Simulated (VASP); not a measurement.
Input of a VASP 6.6.1 run:

The input INCAR:

```
ALGO = Normal
DIPOL = 0.5 0.5 0.500
EDIFF = 1E-6
EDIFFG = -0.03
ENCUT = 520
GGA = PS
IBRION = 2
IDIPOL = 3
ISIF = 2
ISMEAR = 0
KPAR = 4
LASPH = T
LCHARG = F
LDIPOL = T
LREAL = F
LWAVE = F
NELM = 80
NSW = 90
PREC = Accurate
SIGMA = 0.1
```

The input KPOINTS:

```
k-points
0
Gamma
  10 6 1
```

POSCAR

```
TaN
1.0
    2.8959972776      0.0000000000      0.0000000000
    0.0000000000      5.1789208688      0.0000000000
    0.0000000000      0.0000000000     25.0136749785
N Ta
6 6
Selective dynamics
Direct
    0.0000000000      0.3033145299      0.3398141220  F F F
    0.0000000000      0.8933709402      0.4103474991  F F F
    0.0000000000      0.3033145299      0.4808808763  F F F
    0.0000000000      0.8033145299      0.5191191237  T T T
    0.0000000000      0.3933709402      0.5896525009  T T T
    0.0000000000      0.8033145299      0.6601858780  T T T
    0.5000000000      0.0000000000      0.3505791652  F F F
    0.0000000000      0.5000000000      0.4103474991  F F F
    0.5000000000      0.0000000000      0.4701158330  F F F
    0.5000000000      0.5000000000      0.5298841670  T T T
    0.0000000000      0.0000000000      0.5896525009  T T T
    0.5000000000      0.5000000000      0.6494208348  T T T
```

Potentials or basis: VASP PAW PBE potentials, release 64 (N, Ta_pv).

The run is started by

```sh
$ cat potpaw_PBE.64/N/POTCAR potpaw_PBE.64/Ta_pv/POTCAR > POTCAR
$ mpirun -np 4 vasp_std > vasp.out
```

(1) Predict the band gap on the k mesh.

(2) Predict the energy gained by relaxing.

Answers

(1) zero (bands 48 and 49 overlap by 1.24 eV).

(2) 57.1 meV/atom.

Caveat: spin-orbit coupling is left out, which moves the levels of the heavy elements.

The PBEsol relaxation behind this (12 atoms in its input) needed 27 min on 4 MPI ranks of Intel Xeon 6975P-C (Granite Rapids). The host was shared, so the time is rough.
